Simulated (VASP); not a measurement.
# PbS (Fm-3m) in VASP: notebook, part 2 of 2

VASP 6.6.1. Earlier steps stand in the parts before.

## Step 3: Relaxation of cell and atoms, PBE, target pressure 10 GPa, at which the enthalpy is minimised

This run uses another cell than the first one, of 26.09 Å³/atom.

INCAR

```
ALGO = Normal
EDIFF = 1E-7
EDIFFG = -0.01
ENCUT = 500
GGA = PE
GGA_COMPAT = False
IBRION = 2
ISIF = 3
ISMEAR = 0
LASPH = True
LCHARG = False
LREAL = False
LWAVE = False
NELM = 120
NELMIN = 4
NSW = 100
PREC = Accurate
PSTRESS = 100.0
SIGMA = 0.01
```

KPOINTS

```
k-points
0
Gamma
  6 6 6
```

POSCAR

```
PbS
1.0
    0.0000000000      2.9657500000      2.9657500000
    2.9657500000      0.0000000000      2.9657500000
    2.9657500000      2.9657500000      0.0000000000
Pb S
1 1
Direct
    0.0000000000      0.0000000000      0.0000000000
    0.5000000000      0.5000000000      0.5000000000
```

Potentials or basis: VASP PAW PBE potentials, release 64 (Pb_d, S).

Run with:

```sh
> cat potpaw_PBE.64/Pb_d/POTCAR potpaw_PBE.64/S/POTCAR > POTCAR
> mpirun -np 1 vasp_std > vasp.out
```

OUTCAR:

```text
EDIFF = 1E-7
   EDIFFG = -0.01
   ENCUT = 500
   GGA = PE
   IBRION = 2
   ISIF = 3
   ISMEAR = 0
   LASPH = True
   LREAL = False
   NELM = 120
   NELMIN = 4
   NSW = 100
   PREC = Accurate
   PSTRESS = 100.0

 ion  position               nearest neighbor table
   1  0.000  0.000  0.000-   2 2.97   2 2.97   2 2.97   2 2.97   2 2.97   2 2.97
   2  0.500  0.500  0.500-   1 2.97   1 2.97   1 2.97   1 2.97   1 2.97   1 2.97

  LATTYP: Found a face centered cubic cell.
 ALAT       =     5.9315000000

  Lattice vectors:

 A1 = (   0.0000000000,   2.9657500000,   2.9657500000)
 A2 = (   2.9657500000,   0.0000000000,   2.9657500000)
 A3 = (   2.9657500000,   2.9657500000,   0.0000000000)

Analysis of symmetry for initial positions (statically):
=====================================================================
 Subroutine PRICEL returns:
 Original cell was already a primitive cell.

 Routine SETGRP: Setting up the symmetry group for a
 face centered cubic supercell.

 Subroutine GETGRP returns: Found 48 space group operations
 (whereof 48 operations were pure point group operations)
 out of a pool of 48 trial point group operations.

The static configuration has the point symmetry O_h .

Analysis of symmetry for dynamics (positions and initial velocities):
[... 142 lines left out ...]
--------------------------------------- Ionic step        1  -------------------------------------------

 number of electron      19.9999998 magnetization

 Free energy of the ion-electron system (eV)
  ---------------------------------------------------
  ext. energy  EPLUGINS =         0.00000000
  ---------------------------------------------------
  free energy    TOTEN  =        -8.75750048 eV

  energy without entropy =       -8.75750048  energy(sigma->0) =       -8.75750048

 E-fermi :   5.9233     XC(G=0):  -9.6833

 val. band max:        5.8208689036   @ k =   0.5000   0.0000   0.0000
 cond. band min:       6.1861695450   @ k =   0.5000   0.0000   0.0000
 fundamental gap:      0.3653006415
 Fermi energy:         5.9233486229

 k-point     1 :       0.0000    0.0000    0.0000
  band No.  band energies     occupation
      1     -11.0011      2.00000
      2     -11.0011      2.00000
      3     -11.0011      2.00000
      4     -10.9847      2.00000
      5     -10.9847      2.00000
      6      -7.7774      2.00000
      7      -0.2147      2.00000
      8       3.6466      2.00000
      9       3.6466      2.00000
     10       3.6466      2.00000
     11      11.0355      0.00000
     12      11.0355      0.00000
     13      11.0355      0.00000
     14      12.5520      0.00000
[... 366 lines left out ...]
--------------------------------------- Ionic step        4  -------------------------------------------

 number of electron      20.0000003 magnetization

 Free energy of the ion-electron system (eV)
  ---------------------------------------------------
  ext. energy  EPLUGINS =         0.00000000
  ---------------------------------------------------
  free energy    TOTEN  =        -8.56016197 eV

  energy without entropy =       -8.56016197  energy(sigma->0) =       -8.56016197

 E-fermi :   7.4332     XC(G=0): -10.2164

 val. band max:        7.3855394353   @ k =   0.5000   0.0000   0.0000
 cond. band min:       7.4833604603   @ k =   0.5000   0.0000   0.0000
 fundamental gap:      0.0978210249
 Fermi energy:         7.4331503843

 k-point     1 :       0.0000    0.0000    0.0000
  band No.  band energies     occupation
      1      -9.7198      2.00000
      2      -9.7198      2.00000
      3      -9.7198      2.00000
      4      -9.7081      2.00000
      5      -9.7081      2.00000
      6      -7.3377      2.00000
      7       1.5036      2.00000
      8       4.5670      2.00000
      9       4.5670      2.00000
     10       4.5670      2.00000
     11      12.8728      0.00000
     12      12.8728      0.00000
     13      12.8728      0.00000
     14      13.7556      0.00000
[... 286 lines left out ...]
  energy  without entropy=       -8.5601619666  energy(sigma->0) =       -8.56016197

  enthalpy is  TOTEN    =        -5.6396331952 eV   P V=        2.9205287714

 reached required accuracy - stopping structural energy minimisation
```

OSZICAR:

```text
N       E                     dE             d eps       ncg     rms          rms(c)
DAV:   1     0.157406574178E+03    0.15741E+03   -0.97216E+03   448   0.144E+03
DAV:   2     0.403847268842E+01   -0.15337E+03   -0.14860E+03   472   0.351E+02
DAV:   3    -0.888448084450E+01   -0.12923E+02   -0.12747E+02   580   0.105E+02
[... 41 lines left out ...]
DAV:   3    -0.856015186506E+01    0.25781E-03   -0.11155E-03   556   0.640E-01    0.211E-02
DAV:   4    -0.856015932586E+01   -0.74608E-05   -0.29609E-05   466   0.558E-02    0.765E-03
DAV:   5    -0.856016125875E+01   -0.19329E-05   -0.17744E-06   626   0.190E-02    0.392E-03
DAV:   6    -0.856016202098E+01   -0.76224E-06   -0.27835E-07   458   0.469E-03    0.607E-04
DAV:   7    -0.856016196659E+01    0.54391E-07   -0.29684E-08   236   0.246E-03
   4 F= -.56396332E+01 E0= -.56396332E+01  d E =-.138422E+00
```

CONTCAR:

```text
PbS
   1.00000000000000
     0.0000000000000000    2.8600965355287729    2.8600965355287729
     2.8600965355287729   -0.0000000000000000    2.8600965355287729
     2.8600965355287729    2.8600965355287729    0.0000000000000000
  Pb              S
     1     1
Direct
     0.0000000000000000    0.0000000000000000    1.0000000000000000
     0.5000000000000000    0.5000000000000000    0.5000000000000000

  0.00000000E+00  0.00000000E+00  0.00000000E+00
  0.00000000E+00  0.00000000E+00  0.00000000E+00
```

Wall time 29 s (1 thread of Intel Xeon 8481C, shared host); peak memory 0.19 GiB.

Results:

```
Free energy                                                : -8.5602 eV
Relaxed volume                                             : 23.40 Å³/atom
Relaxed cell                                               : a = 4.045 Å, b = 4.045 Å, c = 4.045 Å, α = 60.00°, β = 60.00°, γ = 60.00°
Space group after relaxing (to 0.1 Å)                      : Fm-3m (No. 225)
Energy change on relaxing (the run minimises the enthalpy) : +98.7 meV/atom
Ionic steps                                                : 4
Pressure after relaxing                                    : 10.0 GPa
Band gap on the k mesh                                     : 0.10 eV
```

Step by step:
| step | energy change (eV) | largest force (eV/Å) | pressure (GPa) | volume (Å³) |
| --- | --- | --- | --- | --- |
| 1 | 0.0000 | 0.0000 | 2.14 | 52.17 |
| 2 | 0.5240 | 0.0000 | 18.91 | 43.09 |
| 3 | 0.1882 | 0.0000 | 9.68 | 46.94 |
| 4 | 0.1973 | 0.0000 | 9.97 | 46.79 |

Final structure:
```
CELL_PARAMETERS angstrom
0.00000 2.86010 2.86010
2.86010 0.00000 2.86010
2.86010 2.86010 0.00000
ATOMIC_POSITIONS crystal
Pb 0.00000 0.00000 0.00000
S 0.50000 0.50000 0.50000
```

Caveat: the cell is relaxed towards a set pressure, so the run minimises the enthalpy, not the energy; spin-orbit coupling is left out, which moves the levels of the heavy elements. A k mesh can miss the band edges.

## Step 4: Relaxation of cell and atoms, PBE

This run uses another cell than the first one, of 26.09 Å³/atom.

INCAR

```
SYSTEM = PbS
PREC = Accurate
ENCUT = 500
EDIFF = 1E-7
ISMEAR = 0
SIGMA = 0.01
LREAL = .False.
LASPH = .True.
NELM = 120
ALGO = Normal
ISIF = 3
LWAVE = .False.
LCHARG = .False.
GGA = PE
IBRION = 2
NSW = 100
EDIFFG = -0.01
GGA_COMPAT = .False.
NELMIN = 4
```

KPOINTS

```
Automatic mesh
0
Gamma
  6 6 6
  0 0 0
```

POSCAR is that of step 3.

Potentials or basis: VASP PAW PBE potentials, release 64 (Pb_d, S).

Run with:

```sh
> cat potpaw_PBE.64/Pb_d/POTCAR potpaw_PBE.64/S/POTCAR > POTCAR
> mpirun -np 1 vasp_std > vasp.out
```

OUTCAR:

```text
SYSTEM = PbS
   PREC = Accurate
   ENCUT = 500
   EDIFF = 1E-7
   ISMEAR = 0
   LREAL = .False.
   LASPH = .True.
   NELM = 120
   ISIF = 3
   GGA = PE
   IBRION = 2
   NSW = 100
   EDIFFG = -0.01
   NELMIN = 4

 ion  position               nearest neighbor table
   1  0.000  0.000  0.000-   2 2.97   2 2.97   2 2.97   2 2.97   2 2.97   2 2.97
   2  0.500  0.500  0.500-   1 2.97   1 2.97   1 2.97   1 2.97   1 2.97   1 2.97

  LATTYP: Found a face centered cubic cell.
 ALAT       =     5.9315000000

  Lattice vectors:

 A1 = (   0.0000000000,   2.9657500000,   2.9657500000)
 A2 = (   2.9657500000,   0.0000000000,   2.9657500000)
 A3 = (   2.9657500000,   2.9657500000,   0.0000000000)

Analysis of symmetry for initial positions (statically):
=====================================================================
 Subroutine PRICEL returns:
 Original cell was already a primitive cell.

 Routine SETGRP: Setting up the symmetry group for a
 face centered cubic supercell.

 Subroutine GETGRP returns: Found 48 space group operations
 (whereof 48 operations were pure point group operations)
 out of a pool of 48 trial point group operations.

The static configuration has the point symmetry O_h .
[... 145 lines left out ...]

 number of electron      19.9999998 magnetization

 Free energy of the ion-electron system (eV)
  ---------------------------------------------------
  ext. energy  EPLUGINS =         0.00000000
  ---------------------------------------------------
  free energy    TOTEN  =        -8.75750048 eV

  energy without entropy =       -8.75750048  energy(sigma->0) =       -8.75750048

------------------------ aborting loop because EDIFF is reached ----------------------------------------

  FORCE on cell =-STRESS in cart. coord.  units (eV):
  Direction    XX          YY          ZZ          XY          YZ          ZX
  --------------------------------------------------------------------------------------
  -------------------------------------------------------------------------------------
  Total        0.6974302      0.6974302      0.6974302      0.0000000     -0.0000000      0.0000000
  in kB       21.4179413     21.4179413     21.4179413      0.0000000     -0.0000000      0.0000000
  external PRESSURE =      21.4179413 kB  Pullay stress =       0.0000000 kB
[... 59 lines left out ...]
--------------------------------------- Ionic step        3  -------------------------------------------

 number of electron      20.0000003 magnetization

 Free energy of the ion-electron system (eV)
  ---------------------------------------------------
  ext. energy  EPLUGINS =         0.00000000
  ---------------------------------------------------
  free energy    TOTEN  =        -8.77028167 eV

  energy without entropy =       -8.77028167  energy(sigma->0) =       -8.77028167

 E-fermi :   5.3465     XC(G=0):  -9.5090

 val. band max:        5.3021902489   @ k =   0.5000   0.0000   0.0000
 cond. band min:       5.7970180289   @ k =   0.5000   0.0000   0.0000
 fundamental gap:      0.4948277800
 Fermi energy:         5.3464699281

 k-point     1 :       0.0000    0.0000    0.0000
  band No.  band energies     occupation
      1     -11.4266      2.00000
      2     -11.4266      2.00000
      3     -11.4266      2.00000
      4     -11.4093      2.00000
      5     -11.4093      2.00000
      6      -7.9292      2.00000
      7      -0.7626      2.00000
      8       3.3486      2.00000
      9       3.3486      2.00000
     10       3.3486      2.00000
     11      10.4431      0.00000
     12      10.4431      0.00000
     13      10.4431      0.00000
     14      12.1642      0.00000
[... 282 lines left out ...]
  FREE ENERGIE OF THE ION-ELECTRON SYSTEM (eV)
  ---------------------------------------------------
  free  energy   TOTEN  =        -8.7702816682 eV

  energy  without entropy=       -8.7702816682  energy(sigma->0) =       -8.77028167

 reached required accuracy - stopping structural energy minimisation
```

Wall time 28 s (1 thread of Intel Xeon 8481C, shared host); peak memory 0.19 GiB.

Results:

```
Free energy                           : -8.7703 eV
Relaxed volume                        : 27.07 Å³/atom
Relaxed cell                          : a = 4.247 Å, b = 4.247 Å, c = 4.247 Å, α = 60.00°, β = 60.00°, γ = 60.00°
Space group after relaxing (to 0.1 Å) : Fm-3m (No. 225)
Energy gained by relaxing             : 6.4 meV/atom
Ionic steps                           : 3
Pressure after relaxing               : 0.0 GPa
Band gap on the k mesh                : 0.49 eV
```

The path:
| step | energy change (eV) | largest force (eV/Å) | pressure (GPa) | volume (Å³) |
| --- | --- | --- | --- | --- |
| 1 | 0.0000 | 0.0000 | 2.14 | 52.17 |
| 2 | -0.0113 | 0.0000 | -0.65 | 54.85 |
| 3 | -0.0128 | 0.0000 | 0.01 | 54.15 |

Final structure:
```
Pb S
1.0
     0.00000    3.00277    3.00277
     3.00277    0.00000    3.00277
     3.00277    3.00277    0.00000
Pb S
1 1
Direct
  0.00000 0.00000 0.00000
  0.50000 0.50000 0.50000
```

Caveat: spin-orbit coupling is left out, which moves the levels of the heavy elements. A k mesh can miss the band edges.

## Step 5: The runs side by side

```tsv
task	cell	gap on the mesh (eV)	pressure (GPa)
single point	a = 4.137 Å, angles 60.0°, 2 atoms	0.20	4.9
relaxation of cell and atoms	relaxed to 10 GPa from a = 4.194 Å, angles 60.0°, 2 atoms	0.10	10.0
relaxation of cell and atoms	relaxed from a = 4.194 Å, angles 60.0°, 2 atoms	0.49	0.0
```

Alike in all rows: level PBE; potentials or basis VASP PAW PBE potentials, release 64 (Pb_d, S); no spin polarisation; k mesh 6 × 6 × 6; cutoff (eV) 500; smearing gaussian 0.01 eV.

Caveats: spin-orbit coupling is left out, which moves the levels of the heavy elements; the cell stands under pressure (at least some runs); the cell is relaxed towards a set pressure, so the run minimises the enthalpy, not the energy (at least some runs).

Total energies depend on the potentials used, so only differences within one code and one set of settings carry meaning.
